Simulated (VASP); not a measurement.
# Al3GaN4 (P4/mmm) in VASP: notebook

Al3GaN4 is run at these levels: PBE; tasks: single point, relaxation of cell and atoms.

Everything below comes from runs of VASP 6.6.1. Logs are shortened: lines on timing, memory, paths and dates and some standing lists are left out, and cuts for length are marked.

### 1 The cell of the first run

It takes space group P4/mmm (No. 123, tetragonal). The conventional cell has a = 2.915 Å, b = 2.915 Å, c = 8.259 Å, α = 90.00°, β = 90.00°, γ = 90.00°. Al (site symmetry 4/mmm) has 6 N at 2.01 to 2.06 Å within 2.7 Å. Within 2.7 Å of Al (site symmetry 4mm) lie 6 N at 2.03 to 2.10 Å. Within 2.7 Å of Ga (site symmetry 4/mmm) lie 6 N at 2.06 to 2.12 Å. N (site symmetry 4mm) has 5 Al at 2.01 to 2.06 Å and 1 Ga at 2.12 Å within 2.7 Å. Within 2.7 Å of N (site symmetry 4/mmm) lie 6 Al at 2.03 to 2.06 Å. N (site symmetry 4/mmm) has 4 Ga at 2.06 Å and 2 Al at 2.10 Å within 2.7 Å.

### 2 Single point, PBE

File INCAR:

```
PREC = Accurate
ENCUT = 520
EDIFF = 1E-6
ISMEAR = 0
SIGMA = 0.1
LREAL = False
LASPH = True
NELM = 80
ALGO = Normal
ISIF = 2
LWAVE = False
LCHARG = False
GGA = PE
NBANDS = 31
```

File KPOINTS:

```
regular mesh
0
Gamma
  6 6 2
```

File POSCAR:

```
Al3GaN4
1.0
    2.9146333072      0.0000000000      0.0000000000
    0.0000000000      2.9146333072      0.0000000000
    0.0000000000      0.0000000000      8.2588078282
Al Ga N
3 1 4
Direct
    0.0000000000      0.0000000000      0.0000000000
    0.5000000000      0.5000000000      0.2457759432
    0.5000000000      0.5000000000      0.7542240568
    0.0000000000      0.0000000000      0.5000000000
    0.0000000000      0.0000000000      0.7561575022
    0.5000000000      0.5000000000      0.0000000000
    0.0000000000      0.0000000000      0.2438424978
    0.5000000000      0.5000000000      0.5000000000
```

Potentials or basis: VASP PAW PBE potentials, release 64 (Al, Ga_d, N).

The run is started by

```sh
> cat potpaw_PBE.64/Al/POTCAR potpaw_PBE.64/Ga_d/POTCAR potpaw_PBE.64/N/POTCAR > POTCAR
> mpirun -np 1 vasp_std > vasp.out
```

OUTCAR:

```text
PREC = Accurate
   ENCUT = 520
   EDIFF = 1E-6
   ISMEAR = 0
   LREAL = False
   LASPH = True
   NELM = 80
   ISIF = 2
   GGA = PE

 ion  position               nearest neighbor table
   1  0.000  0.000  0.000-   5 2.01   7 2.01   6 2.06   6 2.06   6 2.06   6 2.06   3 2.89   3 2.89
                             2 2.89   3 2.89   2 2.89   2 2.89   3 2.89   2 2.89
   2  0.500  0.500  0.246-   6 2.03   7 2.06   7 2.06   7 2.06   7 2.06   8 2.10   1 2.89   1 2.89
                             1 2.89   1 2.89   4 2.94   4 2.94   4 2.94   4 2.94
   3  0.500  0.500  0.754-   6 2.03   5 2.06   5 2.06   5 2.06   5 2.06   8 2.10   1 2.89   1 2.89
                             1 2.89   1 2.89   4 2.94   4 2.94   4 2.94   4 2.94
   4  0.000  0.000  0.500-   8 2.06   8 2.06   8 2.06   8 2.06   5 2.12   7 2.12   3 2.94   3 2.94
                             2 2.94   3 2.94   2 2.94   2 2.94   3 2.94   2 2.94
   5  0.000  0.000  0.756-   1 2.01   3 2.06   3 2.06   3 2.06   3 2.06   4 2.12
   6  0.500  0.500  0.000-   2 2.03   3 2.03   1 2.06   1 2.06   1 2.06   1 2.06
   7  0.000  0.000  0.244-   1 2.01   2 2.06   2 2.06   2 2.06   2 2.06   4 2.12
   8  0.500  0.500  0.500-   4 2.06   4 2.06   4 2.06   4 2.06   2 2.10   3 2.10

  LATTYP: Found a simple tetragonal cell.
 ALAT       =     2.9146333072
 C/A-ratio  =     2.8335666815

  Lattice vectors:

 A1 = (   2.9146333072,   0.0000000000,   0.0000000000)
 A2 = (   0.0000000000,   2.9146333072,   0.0000000000)
 A3 = (   0.0000000000,   0.0000000000,   8.2588078282)

Analysis of symmetry for initial positions (statically):
=====================================================================
 Subroutine PRICEL returns:
 Original cell was already a primitive cell.

 Routine SETGRP: Setting up the symmetry group for a
 simple tetragonal supercell.

 Subroutine GETGRP returns: Found 16 space group operations
 (whereof 16 operations were pure point group operations)
 out of a pool of 16 trial point group operations.

The static configuration has the point symmetry D_4h.

Analysis of symmetry for dynamics (positions and initial velocities):
=====================================================================
 Subroutine PRICEL returns:
 Original cell was already a primitive cell.

 Routine SETGRP: Setting up the symmetry group for a
 simple tetragonal supercell.

 Subroutine GETGRP returns: Found 16 space group operations
 (whereof 16 operations were pure point group operations)
 out of a pool of 16 trial point group operations.

The dynamic configuration has the point symmetry D_4h.

 Subroutine INISYM returns: Found 16 space group operations
 (whereof 16 operations are pure point group operations),
 and found     1 'primitive' translations

----------------------------------------------------------------------------------------

                                     Primitive cell

  volume of cell :      70.1593

  direct lattice vectors                    reciprocal lattice vectors
     2.914633307  0.000000000  0.000000000     0.343096333  0.000000000  0.000000000
     0.000000000  2.914633307  0.000000000     0.000000000  0.343096333  0.000000000
     0.000000000  0.000000000  8.258807828     0.000000000  0.000000000  0.121082851

  length of vectors
     2.914633307  2.914633307  8.258807828     0.343096333  0.343096333  0.121082851

  position of ions in fractional coordinates (direct lattice)
     0.000000000  0.000000000  0.000000000
     0.500000000  0.500000000  0.245775943
     0.500000000  0.500000000  0.754224057
     0.000000000  0.000000000  0.500000000
     0.000000000  0.000000000  0.756157502
     0.500000000  0.500000000  0.000000000
     0.000000000  0.000000000  0.243842498
     0.500000000  0.500000000  0.500000000

  ion indices of the primitive-cell ions
   primitive index   ion index
                 1           1
                 2           2
                 3           3
                 4           4
                 5           5
                 6           6
                 7           7
                 8           8

----------------------------------------------------------------------------------------

 KPOINTS: regular mesh

Automatic generation of k-mesh.
 Grid dimensions read from file:
 generate k-points for:    6    6    2

 Generating k-lattice:

  Cartesian coordinates                     Fractional coordinates (reciprocal lattice)
     0.057182722  0.000000000  0.000000000     0.166666667  0.000000000  0.000000000
     0.000000000  0.057182722  0.000000000     0.000000000  0.166666667  0.000000000
     0.000000000  0.000000000  0.060541426     0.000000000  0.000000000  0.500000000

  Length of vectors
     0.057182722  0.057182722  0.060541426

  Shift w.r.t. Gamma in fractional coordinates (k-lattice)
     0.000000000  0.000000000  0.000000000

 Subroutine IBZKPT returns following result:
 ===========================================

 Found     20 irreducible k-points:

 Following reciprocal coordinates:
            Coordinates               Weight
  0.000000  0.000000  0.000000      1.000000
  0.166667  0.000000  0.000000      4.000000
  0.333333  0.000000  0.000000      4.000000
  0.500000  0.000000  0.000000      2.000000
  0.166667  0.166667  0.000000      4.000000
  0.333333  0.166667  0.000000      8.000000
[... 12 lines left out ...]
  0.500000  0.333333  0.500000      4.000000
  0.500000  0.500000  0.500000      1.000000
   k-points           NKPTS =     20   k-points in BZ     NKDIM =     20   number of bands    NBANDS=     31
   number of dos      NEDOS =    301   number of ions     NIONS =      8
   total plane-waves  NPLWV =  36864
   dimension x,y,z NGX =    24 NGY =   24 NGZ =   64
   dimension x,y,z NGXF=    48 NGYF=   48 NGZF=  128
   ions per type =               3   1   4
   NGX,Y,Z   is equivalent  to a cutoff of  13.69, 13.69, 12.88 a.u.
   NGXF,Y,Z  is equivalent  to a cutoff of  27.38, 27.38, 25.77 a.u.
 SYSTEM =  unknown system
   PREC   = accura    normal or accurate (medium, high low for compatibility)
   ISTART =      0    job   : 0-new  1-cont  2-samecut
   ICHARG =      2    charge: 1-file 2-atom 10-const
   ISPIN  =      1    spin polarized calculation?
   LNONCOLLINEAR =      F non collinear calculations
   LSORBIT =      F    spin-orbit coupling
   LASPH  =      T    aspherical Exc in radial PAW
   ENCUT  =  520.0 eV  38.22 Ry    6.18 a.u.   5.42  5.42 15.36*2*pi/ulx,y,z
   NELM   =     80;   NELMIN=  2; NELMDL= -5     # of ELM steps
   EDIFF  = 0.1E-05   stopping-criterion for ELM
   LREAL  =      F    real-space projection
   EDIFFG = 0.1E-04   stopping-criterion for IOM
   NSW    =      0    number of steps for IOM
   IBRION =     -1    ionic relax: 0-MD 1-quasi-New 2-CG
   NFREE  =      0    steps in history (QN), initial steepest desc. (CG)
   ISIF   =      2    stress and relaxation
   ISYM   =      2    0-nonsym 1-usesym 2-fastsym
   POTIM  = 0.5000    time-step for ionic-motion
   TEBEG  =    0.0;   TEEND  =   0.0 temperature during run
   PSTRESS=    0.0 pullay stress
   NELECT =      42.0000    total number of electrons
   NUPDOWN=      -1.0000    fix difference up-down
   EMIN   =  10.00;   EMAX   =-10.00  energy-range for DOS
   EFERMI =   0.00;   METHOD = LEGACY
   ISMEAR =     0;   SIGMA  =   0.10  broadening in eV -4-tet -1-fermi 0-gaus
   EFERMI_NEDOS =   21; number of points for ismear=-14 and -15
   IALGO  =     38    algorithm
   IMIX   =      4    mixing-type and parameters
     AMIX     =   0.40;   BMIX     =  1.00
     AMIX_MAG =   1.60;   BMIX_MAG =  1.00
  volume/ion in A,a.u.               =       8.77        59.18
  Fermi-wavevector in a.u.,A,eV,Ry     =   1.379737  2.607324 25.901046  1.903673
  Thomas-Fermi vector in A             =   2.504679
   LORBIT       =      0    0 simple, 1 ext, 2 COOP (PROOUT), +10 PAW based schemes
   GGA     = PE    functional components
   LHFCALC =     F    Hartree Fock is set to
   AEXX    =    0.0000 exact exchange contribution
   IVDW    =     0    specifies the selected vdW correction
   LEPSILON=     F    determine dielectric tensor
   LRPA    =     F    only Hartree local field effects (RPA)
 non-spin polarized calculation
 Gauss-broadening in eV      SIGMA  =   0.10
  energy-cutoff  :      520.00
  volume of cell :       70.16
 maximum number of plane-waves:      1908
 NGX is ok and might be reduce to    24
   NGX = 11   NGY = 11   NGZ = 31

 number of electron      41.9999996 magnetization

 Free energy of the ion-electron system (eV)
  ---------------------------------------------------
  ext. energy  EPLUGINS =         0.00000000
  ---------------------------------------------------
  free energy    TOTEN  =       -54.62784867 eV

  energy without entropy =      -54.62784867  energy(sigma->0) =      -54.62784867

 E-fermi :   9.4791     XC(G=0): -12.3825

 val. band max:        9.0307281755   @ k =   0.5000   0.0000   0.0000
 cond. band min:      11.3460535561   @ k =   0.5000   0.5000   0.0000
 fundamental gap:      2.3153253805
 Fermi energy:         9.4791120389

 k-point     1 :       0.0000    0.0000    0.0000
  band No.  band energies     occupation
      1      -8.1881      2.00000
      2      -6.9734      2.00000
      3      -6.5081      2.00000
      4      -5.3595      2.00000
      5      -4.8446      2.00000
      6      -4.5768      2.00000
[... 23 lines left out ...]
     30      19.5528      0.00000
     31      21.6662      0.00000

 k-point     2 :       0.1667    0.0000    0.0000
  band No.  band energies     occupation
      1      -7.8185      2.00000
      2      -6.6613      2.00000
      3      -6.2210      2.00000
      4      -5.2697      2.00000
      5      -4.8063      2.00000
      6      -4.6232      2.00000
[... 23 lines left out ...]
     30      19.3749      0.00000
     31      20.0412      0.00000

 k-point     3 :       0.3333    0.0000    0.0000
  band No.  band energies     occupation
      1      -6.7934      2.00000
      2      -5.8786      2.00000
      3      -5.5120      2.00000
      4      -5.1084      2.00000
      5      -4.7662      2.00000
      6      -4.7450      2.00000
[... 567 lines left out ...]
     30      20.5799      0.00000
     31      20.5928      0.00000

 k-point    20 :       0.5000    0.5000    0.5000
  band No.  band energies     occupation
      1      -6.4296      2.00000
      2      -5.1792      2.00000
      3      -4.7094      2.00000
      4      -4.7094      2.00000
      5      -4.3855      2.00000
      6      -4.0490      2.00000
[... 23 lines left out ...]
     30      21.3859      0.00000
     31      21.3859      0.00000

------------------------ aborting loop because EDIFF is reached ----------------------------------------

  FORCE on cell =-STRESS in cart. coord.  units (eV):
  Direction    XX          YY          ZZ          XY          YZ          ZX
  --------------------------------------------------------------------------------------
  -------------------------------------------------------------------------------------
  Total        0.0197788      0.0197788      0.0011548      0.0000000     -0.0000000      0.0000000
  in kB        0.4516747      0.4516747      0.0263720      0.0000000     -0.0000000      0.0000000
  external PRESSURE =       0.3099072 kB  Pullay stress =       0.0000000 kB

 VOLUME and BASIS-vectors are now :
 -----------------------------------------------------------------------------
  energy-cutoff  :      520.00
  volume of cell :       70.16
      direct lattice vectors                 reciprocal lattice vectors
     2.914633307  0.000000000  0.000000000     0.343096333  0.000000000  0.000000000
     0.000000000  2.914633307  0.000000000     0.000000000  0.343096333  0.000000000
     0.000000000  0.000000000  8.258807828     0.000000000  0.000000000  0.121082851

 POSITION                                       TOTAL-FORCE (eV/Angst)
 -----------------------------------------------------------------------------------
      0.00000      0.00000      0.00000         0.000000      0.000000      0.000000
      1.45732      1.45732      2.02982        -0.000000     -0.000000      0.003103
      1.45732      1.45732      6.22899         0.000000      0.000000     -0.003103
      0.00000      0.00000      4.12940         0.000000      0.000000      0.000000
      0.00000      0.00000      6.24496         0.000000      0.000000      0.021591
      1.45732      1.45732      0.00000         0.000000      0.000000      0.000000
      0.00000      0.00000      2.01385        -0.000000      0.000000     -0.021591
      1.45732      1.45732      4.12940         0.000000      0.000000      0.000000
 -----------------------------------------------------------------------------------
    total drift:                                0.000000     -0.000000     -0.000000

  FREE ENERGIE OF THE ION-ELECTRON SYSTEM (eV)
  ---------------------------------------------------
  free  energy   TOTEN  =       -54.6278486686 eV

  energy  without entropy=      -54.6278486686  energy(sigma->0) =      -54.62784867
```

Run time: 36 s. Hardware: 1 thread of Intel Xeon Platinum 8488C (Sapphire Rapids), shared host; peak memory 0.2 GiB.

What came out:

* Free energy: -54.6278 eV
* Pressure: 0.0 GPa
* Largest force: 0.022 eV/Å
* Band gap on the k mesh: 2.32 eV, indirect (least direct gap 2.88 eV)

Forces on the atoms (eV/Å):
```
Al   0.000  0.000  0.000
Al   0.000  0.000  0.003
Al   0.000  0.000 -0.003
Ga   0.000  0.000  0.000
N    0.000  0.000  0.022
N    0.000  0.000  0.000
N    0.000  0.000 -0.022
N    0.000  0.000  0.000
```

Levels at points of the mesh, in eV from the valence-band top:
```csv
k point,band 17,band 18,band 19,band 20,band 21,band 22,band 23,band 24,band 25,band 26
"(0.00, 0.00, 0.00)",-1.47,-1.47,-0.05,-0.04,-0.04,2.84,4.64,5.75,6.76,7.00
"(0.50, 0.00, 0.00)",-0.96,-0.96,-0.92,-0.47,0.00,5.59,5.67,7.71,7.77,8.88
"(0.50, 0.50, 0.00)",-3.77,-2.76,-2.72,-2.72,-2.67,2.32,4.04,6.02,6.02,7.20
"(0.00, 0.00, 0.50)",-1.39,-0.74,-0.74,-0.36,-0.36,3.31,5.07,5.86,5.89,6.34
"(0.50, 0.00, 0.50)",-1.68,-1.01,-0.96,-0.95,0.00,6.44,6.73,6.97,7.08,8.48
"(0.50, 0.50, 0.50)",-3.45,-3.45,-3.38,-3.30,-3.23,3.18,5.41,5.55,5.79,7.23
```

A k mesh can miss the band edges. A hybrid or GW would open this gap; PBE tends to underestimate it.

### 3 Single point, PBE

This run uses another cell than the first one, of 13.32 Å³/atom, 1.519 times its volume.

File INCAR:

```
ALGO = Normal ; EDIFF = 1E-7
ENCUT = 520 ; GGA = PE
ISIF = 2 ; ISMEAR = 0
LASPH = True ; LCHARG = False
LREAL = False ; LWAVE = False
NBANDS = 31 ; NELM = 100
PREC = Accurate ; SIGMA = 0.1
```

File KPOINTS:

```
k-points
0
Gamma
  6 6 2
```

File POSCAR:

```
Al3GaN4
1.0
    3.3522266300      0.0000000000      0.0000000000
    0.0000000000      3.3522266300      0.0000000000
    0.0000000000      0.0000000000      9.4815287300
Al Ga N
3 1 4
Direct
    0.0000000000      0.0000000000      0.0000000000
    0.5000000000      0.5000000000      0.2500000000
    0.5000000000      0.5000000000      0.7500000000
    0.0000000000      0.0000000000      0.5000000000
    0.0000000000      0.0000000000      0.7500000000
    0.5000000000      0.5000000000      0.0000000000
    0.0000000000      0.0000000000      0.2500000000
    0.5000000000      0.5000000000      0.5000000000
```

Potentials or basis: VASP PAW PBE potentials, release 64 (Al, Ga_d, N).

The run is started by

```sh
> cat potpaw_PBE.64/Al/POTCAR potpaw_PBE.64/Ga_d/POTCAR potpaw_PBE.64/N/POTCAR > POTCAR
> mpirun -np 1 vasp_std > vasp.out
```

It took 71 s on 1 thread of Intel Xeon Platinum 8488C (Sapphire Rapids), shared host; peak memory 0.24 GiB.

Results (log left out):

```yaml
Free_energy: -47.8527 eV
Pressure: -40.4 GPa
Largest_force: 0.427 eV/Å
Band_gap_on_the_k_mesh: zero (band 21 reaches 4.65 eV, above the bottom of band 22 at 4.56 eV)
```

Forces in eV/Å, atoms in the order of the input:
```
Al   0.000  0.000  0.000
Al   0.000  0.000  0.012
Al   0.000  0.000 -0.012
Ga   0.000  0.000  0.000
N    0.000  0.000  0.427
N    0.000  0.000  0.000
N    0.000  0.000 -0.427
N    0.000  0.000  0.000
```

Stress tensor (GPa, compression positive):
```
-40.40   0.00   0.00
  0.00 -40.40   0.00
  0.00   0.00 -40.28
```

Levels at points of the mesh, in eV from the Fermi level:
```csv
k point,band 17,band 18,band 19,band 20,band 21,band 22,band 23,band 24,band 25,band 26
"(0.00, 0.00, 0.00)",-1.05,-1.05,-0.33,-0.12,-0.12,-0.12,0.53,2.91,3.18,5.90
"(0.50, 0.00, 0.00)",-0.56,-0.54,-0.52,-0.29,-0.11,3.47,3.47,4.51,5.13,5.18
"(0.50, 0.50, 0.00)",-3.08,-1.86,-1.85,-1.85,-1.84,-0.17,0.80,3.52,3.86,6.02
"(0.00, 0.00, 0.50)",-1.62,-0.44,-0.44,-0.39,-0.39,0.78,1.66,2.10,2.14,6.04
"(0.50, 0.00, 0.50)",-1.24,-0.57,-0.56,-0.55,-0.11,4.23,4.28,4.32,4.32,4.80
"(0.50, 0.50, 0.50)",-2.58,-2.49,-2.49,-2.43,-2.43,1.10,2.22,2.23,2.24,6.53
```

### 4 Single point, PBE

File INCAR:

```
  PREC = Accurate
  ENCUT = 520
  EDIFF = 1E-6
  ISMEAR = 0
  SIGMA = 0.02
  LREAL = False
  LASPH = True
  NELM = 100
  ALGO = Normal
  ISIF = 2
  LWAVE = False
  LCHARG = True
  GGA = PE
  LELF = True
  LVHAR = True
  NBANDS = 31
```

File KPOINTS:

```
Automatic mesh
0
Gamma
  10 10 4
```

File POSCAR:

```
Al3GaN4
1.0
    2.9142842078      0.0000000000      0.0000000000
    0.0000000000      2.9142842078      0.0000000000
    0.0000000000      0.0000000000      8.2607577190
Al Ga N
3 1 4
Direct
    0.0000000000      0.0000000000      0.0000000000
    0.5000000000      0.5000000000      0.2458370852
    0.5000000000      0.5000000000      0.7541629148
    0.0000000000      0.0000000000      0.5000000000
    0.0000000000      0.0000000000      0.7561047541
    0.5000000000      0.5000000000      0.0000000000
    0.0000000000      0.0000000000      0.2438952459
    0.5000000000      0.5000000000      0.5000000000
```

The run is started by

```sh
> cat potpaw_PBE.64/Al/POTCAR potpaw_PBE.64/Ga_d/POTCAR potpaw_PBE.64/N/POTCAR > POTCAR
> mpirun -np 1 vasp_std > vasp.out
```

Run time: 1.8 min. Hardware: 1 thread of Intel Xeon Platinum 8488C (Sapphire Rapids), shared host; peak memory 0.25 GiB.

The run converged. Its results:

- Free energy: -54.6372 eV
- Pressure: 0.1 GPa
- Largest force: 0.027 eV/Å
- Band gap on the k mesh: 2.32 eV, indirect (least direct gap 2.88 eV)

Forces on the atoms (eV/Å):
```
Al   0.000  0.000  0.000
Al   0.000  0.000 -0.004
Al   0.000  0.000  0.004
Ga   0.000  0.000  0.000
N    0.000  0.000  0.027
N    0.000  0.000  0.000
N    0.000  0.000 -0.027
N    0.000  0.000  0.000
```

Levels at points of the mesh, in eV from the valence-band top:
| k point | band 18 | band 19 | band 20 | band 21 | band 22 | band 23 | band 24 | band 25 |
| --- | --- | --- | --- | --- | --- | --- | --- | --- |
| (0.00, 0.00, 0.00) | -1.46 | -0.05 | -0.04 | -0.04 | 2.85 | 4.64 | 5.76 | 6.76 |
| (0.50, 0.00, 0.00) | -0.95 | -0.92 | -0.46 | 0.00 | 5.59 | 5.67 | 7.72 | 7.77 |
| (0.50, 0.50, 0.00) | -2.75 | -2.72 | -2.72 | -2.66 | 2.32 | 4.04 | 6.02 | 6.02 |
| (0.00, 0.00, 0.50) | -0.74 | -0.74 | -0.35 | -0.35 | 3.32 | 5.07 | 5.86 | 5.89 |
| (0.50, 0.00, 0.50) | -1.01 | -0.95 | -0.95 | 0.00 | 6.44 | 6.74 | 6.97 | 7.09 |
| (0.50, 0.50, 0.50) | -3.45 | -3.37 | -3.30 | -3.23 | 3.18 | 5.41 | 5.55 | 5.79 |

(Continued in part 2 of 2.)
